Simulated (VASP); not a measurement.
Set up this calculation in VASP 6.6.1, as the native input.

```yaml
Task: single point
Functional: LDA
Potentials_or_basis: VASP PAW LDA potentials, release 64 (Hf_pv, N)
Cutoff: 520 eV
k_mesh: 16 × 16 × 16
Occupations: gaussian, width 0.15 eV
Spin: no spin polarisation
Dipole_correction: no
Further_INCAR_settings: ALGO = Normal; EDIFF = 1e-06; NBANDS = 14
```

The structure of HfN lies in POSCAR:

```
HfN
1.0
    0.0000000000      2.2707103500      2.4548220000
    2.6389336500      0.0000000000      2.4548220000
    2.6389336500      2.2707103500      0.0000000000
Hf N
1 1
Direct
    0.0000000000      0.0000000000      0.0000000000
    0.7500000000      0.7500000000      0.7500000000
```

This cell differs from its parent crystal: strain +0.0750 x Voigt [1, -1, 0, 0, 0, 0].

The input as run:

INCAR

```
ALGO = Normal
EDIFF = 1E-6
ENCUT = 520
GGA = CA
ISIF = 2
ISMEAR = 0
LASPH = T
LCHARG = F
LREAL = F
LWAVE = F
NBANDS = 14
NELM = 60
PREC = Accurate
SIGMA = 0.15
```

KPOINTS

```
k-points
0
Gamma
  16 16 16
```

Potentials or basis: VASP PAW LDA potentials, release 64 (Hf_pv, N).

Command:

```console
$ cat potpaw_LDA.64/Hf_pv/POTCAR potpaw_LDA.64/N/POTCAR > POTCAR
$ mpirun -np 1 vasp_std > vasp.out
```

It gave:

```json
{"Pressure": "-9.9 GPa", "Band gap on the k mesh": "zero (an odd number of electrons rules out a gap without spin polarisation)"}
```

Caveat: the cell differs from its parent crystal (strain +0.0750 x Voigt [1, -1, 0, 0, 0, 0]); the stress differs along the axes, from -22 to -0 GPa; spin-orbit coupling is left out, which moves the levels of the heavy elements; an odd number of electrons without spin polarisation forces a metal; a magnetic or distorted state may lie lower.

Wall time 5.3 min on 1 thread of Intel(R) Xeon(R) Platinum 8375C CPU @ 2.90GHz (Ice Lake), on a shared host, peak memory 0.37 GiB.
